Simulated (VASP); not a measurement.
Input of a VASP 6.6.1 run:

The input INCAR:

```
SYSTEM = Mg3CO3
ALGO = Normal ; DIPOL = 0.5 0.5 0.341
EDIFF = 1E-6 ; ENCUT = 520
GGA = PE ; IDIPOL = 3
ISIF = 2 ; ISMEAR = 0
ISPIN = 2 ; LASPH = .TRUE.
LCHARG = .FALSE. ; LDIPOL = .TRUE.
LORBIT = 11 ; LREAL = .FALSE.
LWAVE = .FALSE. ; MAGMOM = 0 0 0 0 0 0 2
NBANDS = 27 ; NELM = 150
PREC = Accurate ; SIGMA = 0.05
```

File KPOINTS:

```
k-points
0
G
  9 9 1
  0 0 0
```

The input POSCAR:

```
Mg3CO3
1.0
    3.0085896345      0.0000000000      0.0000000000
   -1.5042948172      2.6055150530      0.0000000000
    0.0000000000      0.0000000000     23.0789991983
O Mg C
3 3 1
Direct
    0.3333333333      0.6666666667      0.1733177408
    0.0000000000      0.0000000000      0.2797566348
    0.6666666667      0.3333333333      0.3878522578
    0.6666666667      0.3333333333      0.2265371878
    0.3333333333      0.6666666667      0.3281901435
    0.0000000000      0.0000000000      0.4367173425
    0.8888888889     -0.8888888889      0.5550067006
```

Potentials or basis: VASP PAW PBE potentials, release 64 (O, Mg, C).

The run is started by

```sh
$ cat potpaw_PBE.64/O/POTCAR potpaw_PBE.64/Mg/POTCAR potpaw_PBE.64/C/POTCAR > POTCAR
$ mpirun -np 1 vasp_std > vasp.out
```

(1) Predict the site moments.

(2) What does it give for the net moment?

Answers

(1) O -0.00, -0.01 (each value once); Mg +0.00, -0.00 (each value once); C +0.40 μB.

(2) 0.76 μB per cell.

Caveat: a moment this small can come from the mesh or the smearing.

The PBE single point behind this (7 atoms in its input) needed 9.7 min of wall time on one MPI rank of AMD EPYC 9R45 (Zen 5). The host was shared with other jobs.
